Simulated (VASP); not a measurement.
Wanted: the native input for a VASP 6.6.1 run.

```
Task                   : single point
Functional             : PBE
Potentials or basis    : VASP PAW PBE potentials, release 64 (Y_sv, Ge_d, S)
Cutoff                 : 520 eV
k mesh                 : 6 × 4 × 4
Occupations            : gaussian, width 0.2 eV
Spin                   : no spin polarisation
Dipole correction      : no
Further INCAR settings : ALGO = Normal; EDIFF = 1e-06; NBANDS = 52
```

The structure of Y2GeS lies in POSCAR:

```
Y2GeS
1.0
    3.9859914992      0.0052987741      0.0015520978
    0.0092640400      6.8389705540      0.0110860960
    0.0025267959      0.0112705697      6.9892100019
Y Ge S
4 2 2
Direct
    0.0000968678      0.3340390945      0.2454281718
    0.5005597731      0.8342042493      0.2452983910
    0.4993415225      0.1660088552      0.7546890137
   -0.0005101475      0.6659151758      0.7545829263
    0.9993073267      0.0000158002     -0.0000130388
    0.4993758627      0.5001807617      1.0000436478
    1.0010043235     -0.0001542577      0.4999809475
    0.5008244713      0.4997903209      0.4999899407
```

The input as run:

INCAR

```
PREC = Accurate
ENCUT = 520
EDIFF = 1E-6
ISMEAR = 0
SIGMA = 0.2
LREAL = False
LASPH = True
NELM = 100
ALGO = Normal
ISIF = 2
LWAVE = False
LCHARG = True
GGA = PE
LELF = True
LVHAR = True
NBANDS = 52
```

KPOINTS

```
Automatic mesh
0
Gamma
  6 4 4
```

Potentials or basis: VASP PAW PBE potentials, release 64 (Y_sv, Ge_d, S).

Run with:

```console
$ cat potpaw_PBE.64/Y_sv/POTCAR potpaw_PBE.64/Ge_d/POTCAR potpaw_PBE.64/S/POTCAR > POTCAR
$ mpirun -np 1 vasp_std > vasp.out
```

Results of the run:

```yaml
Pressure: 0.0 GPa
Largest_force: 0.012 eV/Å
Band_gap_on_the_k_mesh: zero (bands 42 and 43 overlap by 0.20 eV)
```

Run time: 11 min on 1 thread of Intel(R) Xeon(R) Platinum 8259CL CPU @ 2.50GHz (Skylake/Cascade Lake) (shared host), peak memory 0.58 GiB.
